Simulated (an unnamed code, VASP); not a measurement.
Two plane-wave programs on MgCdTe3

```
Mg Cd Te
1.0
     3.96396    2.28859    3.24726
    -3.96396    2.28859    3.24726
     0.00000   -4.57718    3.24726
Mg Cd Te
1 1 3
Direct
  0.50000 0.50000 0.50000
  0.00000 0.00000 0.00000
  0.15217 0.50000 0.84783
  0.84783 0.15217 0.50000
  0.50000 0.84783 0.15217
```

Change from the starting cell: species swapped into the Ag3SI type (R32, No. 155).

Alike in both runs: functional PBE; k mesh 6 × 6 × 6; occupations gaussian, width 0.1 eV; no spin polarisation.

The unnamed code relaxed the structure, and its values are those at the end. VASP's run is a single point on that final structure, the one shown.

|  | VASP | unnamed code |
| --- | --- | --- |
| version | VASP 6.6.1 | unnamed code |
| potentials or method | VASP PAW PBE potentials, release 64 (Mg, Cd, Te) | scalar-relativistic, plane waves, PAW |
| plane-wave cutoff (eV) | 520 | 420 |
| valence electrons in the cell | 32 | 78 |

|  | VASP | unnamed code | unnamed code less VASP |
| --- | --- | --- | --- |
| gap on the k mesh at the Fermi level (eV) | none | none | - |
| pressure (GPa) | 0.1 | 0.0 | -0.04 |

A gap of «none» marks a metal or a gap that the smearing closes. VASP's potentials hold 32 valence electrons a cell and the unnamed code's 78, so a difference there can come from the potentials and not from the codes.

Neither program's run includes spin-orbit coupling.

Cost of the runs:

|  | unnamed code | VASP |
| --- | --- | --- |
| wall time | 92 s | not given |
| run on | 1 thread | 1 core |
| processor | Intel Xeon at 2.5 GHz (Skylake/Cascade Lake) | Intel Xeon 6975P-C (Granite Rapids) |
| launch command | `dft run input.yaml --threads 1 --pin off --max-ram 2560MiB --backend cpu --events-out ev --progress --plain --runs-dir out` | `mpirun -np 1 vasp_std > vasp.out` |

Each time is that of a single run on a host shared with other jobs, which can slow it. The unnamed code's time covers its whole relaxation, of 2 steps. The unnamed code was a development build. These times show the scale of the cost.
